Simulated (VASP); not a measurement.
# SnSe: single point with r2SCANh

The system is SnSe.

```
CELL_PARAMETERS angstrom
0.00000 3.01000 3.01000
3.01000 0.00000 3.01000
3.01000 3.01000 0.00000
ATOMIC_POSITIONS crystal
Sn 0.00000 0.00000 0.00000
Se 0.50000 0.50000 0.50000
```

* Program: VASP 6.6.1
* Task: single point
* Functional: r2SCANh
* Potentials or basis: VASP PAW PBE potentials, release 64 (Sn_d, Se)
* Cutoff: 440 eV
* k mesh: 4 × 4 × 4
* Occupations: gaussian, width 0.01 eV
* Spin: non-collinear spin, zero start, spin-orbit coupling
* Starting moments: [[0.0, 0.0, 0.0], [0.0, 0.0, 0.0]] μB
* Dipole correction: no
* Grid for exact exchange (PRECFOCK): Normal
* Further INCAR settings: ALGO = Normal; EDIFF = 1e-06; NBANDS = 32
* Share of exact exchange: 0.1

- Pressure: -1.8 GPa
- Net moment: 0.00 μB per cell
- Valence electrons inside the program's atomic spheres: Sn 12.03; Se 3.84

Moments on the atoms (μB; x, y, z):
```
Sn  0.00 0.00 0.00
Se  0.00 0.00 0.00
```

Wall time 45 min on 1 thread of Intel(R) Xeon(R) Platinum 8259CL CPU @ 2.50GHz (Skylake/Cascade Lake) (shared host), peak memory 0.35 GiB.

Caveat: the k points lie up to 0.45 Å⁻¹ apart; the PAW data sets were made with another functional, which shifts forces and pressure a little.
